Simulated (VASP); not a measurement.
Wanted: the native input for a VASP 6.6.1 run.

| Item | Value |
| --- | --- |
| Task | single point |
| Functional | PBE |
| Potentials or basis | VASP PAW PBE potentials, release 64 (Be, H) |
| Cutoff | 600 eV |
| k mesh | 6 × 6 × 6 |
| Occupations | gaussian, width 0.15 eV |
| Spin | no spin polarisation |
| Dipole correction | no |
| Further INCAR settings | ALGO = Normal; EDIFF = 1e-06; NBANDS = 9 |

The structure of BeH2 lies in POSCAR:

```
BeH2
1.0
   -1.3971250159      1.3971250159      1.9757595659
    1.3971250159     -1.3971250159      1.9757595659
    1.3971250159      1.3971250159     -1.9757595659
Be H
1 2
Direct
    0.0000000000      0.0000000000      0.0000000000
    0.7500000000      0.2500000000      0.5000000000
    0.2500000000      0.7500000000      0.5000000000
```

The input as run:

INCAR

```
SYSTEM = BeH2
PREC     = Accurate       ! precision mode
ENCUT    = 600            ! plane-wave cutoff, eV
EDIFF    = 1E-6           ! SCF threshold, eV
ISMEAR   = 0              ! smearing method
SIGMA    = 0.15           ! smearing width, eV
LREAL    = .FALSE.        ! projectors in reciprocal space
LASPH    = .TRUE.         ! aspherical terms in the spheres
NELM     = 120            ! most SCF steps
ALGO     = Normal         ! electronic algorithm
ISIF     = 2              ! what is computed and relaxed
LWAVE    = .FALSE.        ! write WAVECAR
LCHARG   = .TRUE.         ! write CHGCAR
GGA      = PE             ! functional
LELF     = .TRUE.         ! ELF
LVHAR    = .TRUE.       
NBANDS   = 9              ! bands
GGA_COMPAT= .FALSE.
```

KPOINTS

```
regular mesh
0
G
  6 6 6
  0 0 0
```

Potentials or basis: VASP PAW PBE potentials, release 64 (Be, H).

The run is started by

```sh
$ cat potpaw_PBE.64/Be/POTCAR potpaw_PBE.64/H/POTCAR > POTCAR
$ mpirun -np 1 vasp_std > vasp.out
```

Results of the run:

```yaml
Pressure: -0.1 GPa
Band_gap_on_the_k_mesh: zero (band 2 reaches 9.24 eV, above the bottom of band 3 at 4.37 eV)
```

Caveat: the k points lie up to 0.53 Å⁻¹ apart.

Wall time 10 s on 1 thread of Intel Xeon 8259CL (shared host), peak memory 0.13 GiB.
